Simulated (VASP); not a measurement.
B2N:

```xyz
6
Lattice="2.7278 0.0000 0.0000 -1.3639 2.3623 0.0000 0.0000 0.0000 6.8715" Properties=species:S:1:pos:R:3 pbc="T T T"
B     0.0000    0.0000    6.0126
B     0.0000    0.0000    0.8589
B     0.0000    1.5749    3.7223
B     1.3639    0.7874    3.1492
N     0.0000    1.5749    5.4402
N     1.3639    0.7874    1.4313
```

```yaml
Program: VASP 6.6.1
Task: relaxation of cell and atoms
Functional: PBE
Potentials_or_basis: VASP PAW PBE potentials, release 64 (B, N)
Cutoff: 600 eV
k_mesh: 7 × 7 × 3
Occupations: gaussian, width 0.2 eV
Spin: no spin polarisation
```

At the start: pressure -22.0 GPa; volume 7.38 Å³/atom.

Task: How do energy, volume and symmetry change on relaxing?

Result: Over 12 steps the energy falls by 294.5 meV/atom and the volume is 6.60 Å³/atom (-10.5 %); space group P-3m1 (No. 164, to 0.1 Å) before and after.

The path:
| step | energy change (eV) | largest force (eV/Å) | pressure (GPa) | volume (Å³) |
| --- | --- | --- | --- | --- |
| 1 | 0.0000 | 4.8107 | -22.03 | 44.28 |
| 2 | -0.8609 | 4.1743 | 17.58 | 38.09 |
| 3 | -1.4480 | 1.2560 | -3.87 | 40.20 |
| 4 | -1.4490 | 1.3458 | -3.26 | 40.12 |
| 5 | -1.6894 | 0.8446 | 6.94 | 38.89 |
| 6 | -1.6990 | 0.6620 | 9.28 | 38.64 |
| 7 | -1.6415 | 1.9389 | -4.04 | 39.89 |
| 8 | -1.7586 | 0.3733 | 3.30 | 39.17 |
| 9 | -1.7633 | 0.2049 | -1.83 | 39.86 |
| 10 | -1.7666 | 0.0875 | 0.15 | 39.59 |
| 11 | -1.7669 | 0.0869 | 0.08 | 39.63 |
| 12 | -1.7669 | 0.0691 | 0.10 | 39.62 |

Final structure:
```cif
data_structure
_symmetry_space_group_name_H-M 'P 1'
_symmetry_Int_Tables_number 1
_cell_length_a 2.5812
_cell_length_b 2.5812
_cell_length_c 6.8660
_cell_angle_alpha 90.000
_cell_angle_beta 90.000
_cell_angle_gamma 120.000
_cell_volume 39.62
loop_
_atom_site_label
_atom_site_type_symbol
_atom_site_fract_x
_atom_site_fract_y
_atom_site_fract_z
_atom_site_occupancy
B1 B 0.00000 0.00000 0.87329 1
B2 B 0.00000 0.00000 0.12671 1
B3 B 0.33333 0.66667 0.57307 1
B4 B 0.66667 0.33333 0.42693 1
N1 N 0.33333 0.66667 0.78623 1
N2 N 0.66667 0.33333 0.21377 1
```

Caveat: the k points lie up to 0.40 Å⁻¹ apart in the final cell, too coarse for converged energies and pressures of a metal; the relaxation stopped at a loose force limit of 0.08 eV/Å, so its end isn't a converged minimum.

Timing: the PBE cell relaxation behind this (6 atoms in its input) took 2.4 min (wall time) on one MPI rank of Intel Xeon 8481C. Launch command: `mpirun -np 1 vasp_std > vasp.out`. The host was shared with other jobs, which can slow a run.
